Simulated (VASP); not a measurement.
# KCl (P1) in VASP: single point with PBEsol

Aim: the single point of KCl with PBEsol.

Program: VASP 6.6.1. These are calculated values, not measurements. Logs are shortened: lines on timing, memory, paths and dates and some standing lists are left out, and cuts for length are marked.

## Step 1: The cell of the first run

The typed cell holds 4 atoms: a = 4.413 Å, b = 4.413 Å, c = 7.644 Å, α = 73.22°, β = 73.22°, γ = 60.00°.

## Step 2: Single point, PBEsol (atoms displaced along several vibrational modes)

INCAR reads:

```
PREC     = Accurate       # precision mode
ENCUT    = 520            # plane-wave cutoff, eV
EDIFF    = 1E-6           # SCF threshold, eV
ISMEAR   = 0              # smearing method
SIGMA    = 0.05           # smearing width, eV
LREAL    = False          # projectors in reciprocal space
LASPH    = True           # aspherical terms in the spheres
NELM     = 100            # most SCF steps
ALGO     = Normal         # electronic algorithm
ISIF     = 2              # what is computed and relaxed
LWAVE    = False          # write WAVECAR
LCHARG   = False          # write CHGCAR
GGA      = PS             # functional
NBANDS   = 24             # bands
```

KPOINTS reads:

```
Automatic mesh
0
Gamma
  6 6 6
```

POSCAR reads:

```
KCl
1.0
    0.0000000000     -3.1207041401     -3.1207041401
   -3.1207041401      0.0000000000     -3.1207041401
    3.1207041401      3.1207041401     -6.2414082803
K Cl
2 2
Direct
    0.4873209678      0.5210101790      0.4983729766
    0.0224411725      0.9757357742     -0.0016270234
    0.7446165996      0.7517944668      0.7517944668
    0.2446165996      0.2517944668      0.2517944668
```

Potentials or basis: VASP PAW PBE potentials, release 64 (K_sv, Cl).

On the command line:

```bash
$ cat potpaw_PBE.64/K_sv/POTCAR potpaw_PBE.64/Cl/POTCAR > POTCAR
$ mpirun -np 1 vasp_std > vasp.out
```

OUTCAR:

```text
PREC = Accurate
   ENCUT = 520
   EDIFF = 1E-6
   ISMEAR = 0
   LREAL = False
   LASPH = True
   NELM = 100
   ISIF = 2
   GGA = PS

 ion  position               nearest neighbor table
   1  0.487  0.521  0.498-   4 3.05   3 3.11   3 3.11   4 3.13   4 3.14   3 3.19
   2  0.022  0.976  0.998-   3 3.02   4 3.05   3 3.11   4 3.14   3 3.19   4 3.22
   3  0.745  0.752  0.752-   2 3.02   1 3.11   2 3.11   1 3.11   1 3.19   2 3.19
   4  0.245  0.252  0.252-   1 3.05   2 3.05   1 3.13   1 3.14   2 3.14   2 3.22

  LATTYP: Found a trigonal (rhomboedric) cell.
 ALAT       =     7.6441327815
 COS(alpha) =     0.8333333333

  Lattice vectors:

 A1 = (   3.1207041401,   6.2414082802,  -3.1207041402)
 A2 = (   6.2414082802,   3.1207041401,  -3.1207041402)
 A3 = (   3.1207041401,   3.1207041401,  -6.2414082803)

Analysis of symmetry for initial positions (statically):
=====================================================================
 Subroutine PRICEL returns:
 Original cell was already a primitive cell.

 Routine SETGRP: Setting up the symmetry group for a
 trigonal (rhombohedral) supercell.

 Subroutine GETGRP returns: Found  1 space group operations
 (whereof  1 operations were pure point group operations)
 out of a pool of 12 trial point group operations.

The static configuration has the point symmetry C_1 .

Analysis of symmetry for dynamics (positions and initial velocities):
=====================================================================
 Subroutine PRICEL returns:
 Original cell was already a primitive cell.

 Routine SETGRP: Setting up the symmetry group for a
 trigonal (rhombohedral) supercell.

 Subroutine GETGRP returns: Found  1 space group operations
 (whereof  1 operations were pure point group operations)
 out of a pool of 12 trial point group operations.

The dynamic configuration has the point symmetry C_1 .

 Subroutine INISYM returns: Found  1 space group operations
 (whereof  1 operations are pure point group operations),
 and found     1 'primitive' translations

----------------------------------------------------------------------------------------

                                     Primitive cell

  volume of cell :     121.5676

  direct lattice vectors                    reciprocal lattice vectors
     0.000000000 -3.120704140 -3.120704140     0.080110125 -0.240330376 -0.080110125
    -3.120704140  0.000000000 -3.120704140    -0.240330376  0.080110125 -0.080110125
     3.120704140  3.120704140 -6.241408280     0.080110125  0.080110125 -0.080110125

  length of vectors
     4.413342119  4.413342119  7.644132782     0.265695228  0.265695228  0.138754807

  position of ions in fractional coordinates (direct lattice)
     0.487320968  0.521010179  0.498372977
     0.022441173  0.975735774  0.998372977
     0.744616600  0.751794467  0.751794467
     0.244616600  0.251794467  0.251794467

  ion indices of the primitive-cell ions
   primitive index   ion index
                 1           1
                 2           2
                 3           3
                 4           4

----------------------------------------------------------------------------------------

 KPOINTS: Automatic mesh

Automatic generation of k-mesh.
 Grid dimensions read from file:
 generate k-points for:    6    6    6

 Generating k-lattice:

  Cartesian coordinates                     Fractional coordinates (reciprocal lattice)
     0.013351688 -0.040055063 -0.013351688     0.166666667  0.000000000  0.000000000
    -0.040055063  0.013351688 -0.013351688     0.000000000  0.166666667  0.000000000
     0.013351688  0.013351688 -0.013351688     0.000000000  0.000000000  0.166666667

  Length of vectors
     0.044282538  0.044282538  0.023125801

  Shift w.r.t. Gamma in fractional coordinates (k-lattice)
     0.000000000  0.000000000  0.000000000

 Subroutine IBZKPT returns following result:
 ===========================================

 Found    112 irreducible k-points:

 Following reciprocal coordinates:
            Coordinates               Weight
  0.000000  0.000000  0.000000      1.000000
  0.166667  0.000000  0.000000      2.000000
  0.000000  0.166667  0.000000      2.000000
 -0.166667 -0.166667 -0.166667      2.000000
  0.333333  0.000000  0.000000      2.000000
  0.000000  0.333333  0.000000      2.000000
[... 16 lines left out ...]
 -0.166667  0.500000  0.000000      2.000000
 -0.333333  0.500000  0.500000      2.000000
 [... further k-points ...]
   k-points           NKPTS =    112   k-points in BZ     NKDIM =    112   number of bands    NBANDS=     24
   number of dos      NEDOS =    301   number of ions     NIONS =      4
   total plane-waves  NPLWV =  77760
   dimension x,y,z NGX =    36 NGY =   36 NGZ =   60
   dimension x,y,z NGXF=    72 NGYF=   72 NGZF=  120
   ions per type =               2   2
   NGX,Y,Z   is equivalent  to a cutoff of  13.56, 13.56, 13.05 a.u.
   NGXF,Y,Z  is equivalent  to a cutoff of  27.12, 27.12, 26.10 a.u.
 SYSTEM =  unknown system
   PREC   = accura    normal or accurate (medium, high low for compatibility)
   ISTART =      0    job   : 0-new  1-cont  2-samecut
   ICHARG =      2    charge: 1-file 2-atom 10-const
   ISPIN  =      1    spin polarized calculation?
   LNONCOLLINEAR =      F non collinear calculations
   LSORBIT =      F    spin-orbit coupling
   LASPH  =      T    aspherical Exc in radial PAW
   ENCUT  =  520.0 eV  38.22 Ry    6.18 a.u.   8.21  8.21 14.21*2*pi/ulx,y,z
   NELM   =    100;   NELMIN=  2; NELMDL= -5     # of ELM steps
   EDIFF  = 0.1E-05   stopping-criterion for ELM
   LREAL  =      F    real-space projection
   EDIFFG = 0.1E-04   stopping-criterion for IOM
   NSW    =      0    number of steps for IOM
   IBRION =     -1    ionic relax: 0-MD 1-quasi-New 2-CG
   NFREE  =      0    steps in history (QN), initial steepest desc. (CG)
   ISIF   =      2    stress and relaxation
   ISYM   =      2    0-nonsym 1-usesym 2-fastsym
   POTIM  = 0.5000    time-step for ionic-motion
   TEBEG  =    0.0;   TEEND  =   0.0 temperature during run
   PSTRESS=    0.0 pullay stress
   NELECT =      32.0000    total number of electrons
   NUPDOWN=      -1.0000    fix difference up-down
   EMIN   =  10.00;   EMAX   =-10.00  energy-range for DOS
   EFERMI =   0.00;   METHOD = LEGACY
   ISMEAR =     0;   SIGMA  =   0.05  broadening in eV -4-tet -1-fermi 0-gaus
   EFERMI_NEDOS =   21; number of points for ismear=-14 and -15
   IALGO  =     38    algorithm
   IMIX   =      4    mixing-type and parameters
     AMIX     =   0.40;   BMIX     =  1.00
     AMIX_MAG =   1.60;   BMIX_MAG =  1.00
  volume/ion in A,a.u.               =      30.39       205.09
  Fermi-wavevector in a.u.,A,eV,Ry     =   1.049185  1.982673 14.977157  1.100790
  Thomas-Fermi vector in A             =   2.184138
   LORBIT       =      0    0 simple, 1 ext, 2 COOP (PROOUT), +10 PAW based schemes
   GGA     = PS    functional components
   LHFCALC =     F    Hartree Fock is set to
   AEXX    =    0.0000 exact exchange contribution
   IVDW    =     0    specifies the selected vdW correction
   LEPSILON=     F    determine dielectric tensor
   LRPA    =     F    only Hartree local field effects (RPA)
 non-spin polarized calculation
 Gauss-broadening in eV      SIGMA  =   0.05
  energy-cutoff  :      520.00
  volume of cell :      121.57
 maximum number of plane-waves:      3292
 NGX is ok and might be reduce to    36

 number of electron      32.0000000 magnetization

 Free energy of the ion-electron system (eV)
  ---------------------------------------------------
  ext. energy  EPLUGINS =         0.00000000
  ---------------------------------------------------
  free energy    TOTEN  =       -14.03153935 eV

  energy without entropy =      -14.03153935  energy(sigma->0) =      -14.03153935

 E-fermi :  -1.4811     XC(G=0):  -7.8255

 val. band max:       -1.8085308067   @ k =   0.0000   0.0000   0.0000
 cond. band min:       3.2935170815   @ k =   0.0000   0.0000   0.0000
 fundamental gap:      5.1020478882
 Fermi energy:        -1.4811268678

 k-point     1 :       0.0000    0.0000    0.0000
  band No.  band energies     occupation
      1     -28.7903      2.00000
      2     -28.7770      2.00000
      3     -14.1253      2.00000
      4     -13.9311      2.00000
      5     -12.3281      2.00000
      6     -12.3260      2.00000
[... 16 lines left out ...]
     23       7.3947      0.00000
     24       7.4237      0.00000

 k-point     2 :       0.1667    0.0000    0.0000
  band No.  band energies     occupation
      1     -28.7874      2.00000
      2     -28.7759      2.00000
      3     -14.0683      2.00000
      4     -13.9747      2.00000
      5     -12.3688      2.00000
      6     -12.3370      2.00000
[... 16 lines left out ...]
     23       7.6121      0.00000
     24       7.8977      0.00000

 k-point     3 :       0.0000    0.1667    0.0000
  band No.  band energies     occupation
      1     -28.7874      2.00000
      2     -28.7759      2.00000
      3     -14.0682      2.00000
      4     -13.9745      2.00000
      5     -12.3686      2.00000
      6     -12.3360      2.00000
[... 16 lines left out ...]
     23       7.6087      0.00000
     24       7.9067      0.00000
[... 514 lines left out ...]
 k-point    23 :      -0.1667    0.5000    0.0000
  band No.  band energies     occupation
      1     -28.7778      2.00000
      2     -28.7733      2.00000
      3     -13.9959      2.00000
      4     -13.9788      2.00000
      5     -12.4106      2.00000
      6     -12.3895      2.00000
[... 16 lines left out ...]
     23       8.3030      0.00000
     24       8.7740      0.00000

 k-point    24 :      -0.3333    0.5000    0.5000
  band No.  band energies     occupation
      1     -28.7775      2.00000
      2     -28.7736      2.00000
      3     -13.9937      2.00000
      4     -13.9816      2.00000
      5     -12.4077      2.00000
      6     -12.3928      2.00000
[... 16 lines left out ...]
     23       8.2164      0.00000
     24       8.8151      0.00000

 [... further k-points ...]

------------------------ aborting loop because EDIFF is reached ----------------------------------------

  FORCE on cell =-STRESS in cart. coord.  units (eV):
  Direction    XX          YY          ZZ          XY          YZ          ZX
  --------------------------------------------------------------------------------------
  -------------------------------------------------------------------------------------
  Total        0.1370082      0.1370217      0.0440006      0.0212634      0.0002322     -0.0085781
  in kB        1.8056743      1.8058518      0.5798974      0.2802366      0.0030601     -0.1130533
  external PRESSURE =       1.3971412 kB  Pullay stress =       0.0000000 kB

 VOLUME and BASIS-vectors are now :
 -----------------------------------------------------------------------------
  energy-cutoff  :      520.00
  volume of cell :      121.57
      direct lattice vectors                 reciprocal lattice vectors
     0.000000000 -3.120704140 -3.120704140     0.080110125 -0.240330376 -0.080110125
    -3.120704140  0.000000000 -3.120704140    -0.240330376  0.080110125 -0.080110125
     3.120704140  3.120704140 -6.241408280     0.080110125  0.080110125 -0.080110125

 POSITION                                       TOTAL-FORCE (eV/Angst)
 -----------------------------------------------------------------------------------
     -0.07064      0.03449     -6.25725         0.106316     -0.023551      0.023301
      0.07064      3.04559     -9.34627        -0.104613      0.141993     -0.023019
      0.00000      0.02240     -9.36211        -0.000915     -0.077131     -0.001439
      0.00000      0.02240     -3.12070        -0.000789     -0.041311      0.001157
 -----------------------------------------------------------------------------------
    total drift:                               -0.000057     -0.000423      0.000015

  FREE ENERGIE OF THE ION-ELECTRON SYSTEM (eV)
  ---------------------------------------------------
  free  energy   TOTEN  =       -14.0315393521 eV

  energy  without entropy=      -14.0315393521  energy(sigma->0) =      -14.03153935
```

Run time: 7.1 min. Hardware: 1 thread of Intel Xeon Platinum 8375C at 2.90GHz (Ice Lake), shared host; peak memory 0.43 GiB.

Results:

```
Free energy            : -14.0315 eV
Pressure               : 0.1 GPa
Largest force          : 0.178 eV/Å
Band gap on the k mesh : 5.10 eV
```

Forces on the atoms (eV/Å):
```
K    0.106 -0.024  0.023
K   -0.105  0.142 -0.023
Cl  -0.001 -0.077 -0.001
Cl  -0.001 -0.041  0.001
```

Stress tensor (GPa, compression positive):
```
 0.18  0.03 -0.01
 0.03  0.18  0.00
-0.01  0.00  0.06
```

Levels at points of the mesh, in eV from the valence-band top:
```csv
k point,band 13,band 14,band 15,band 16,band 17,band 18,band 19,band 20
"(0.00, 0.00, 0.00)",-0.35,0.00,0.00,0.00,5.10,7.47,8.29,8.31
"(0.50, 0.00, 0.00)",-0.43,-0.42,-0.31,-0.28,7.28,7.28,8.21,8.27
"(0.00, 0.50, 0.00)",-0.43,-0.42,-0.31,-0.27,7.27,7.29,8.21,8.28
"(0.50, 0.50, 0.50)",-0.43,-0.42,-0.30,-0.29,7.27,7.29,8.24,8.25
"(0.50, 0.50, 0.00)",-0.35,-0.35,-0.23,-0.23,6.39,7.48,8.32,8.58
"(0.00, 0.50, 0.50)",-0.36,-0.35,-0.23,-0.23,6.38,7.49,8.34,8.59
"(0.50, 0.00, 0.50)",-0.36,-0.35,-0.23,-0.23,6.38,7.49,8.34,8.59
"(0.00, 0.00, 0.50)",-0.20,-0.20,-0.17,-0.16,6.39,6.39,8.06,8.07
```

Caveat: the cell differs from its parent crystal (atoms displaced along several vibrational modes); the PAW data sets were made with another functional, which shifts forces and pressure a little.
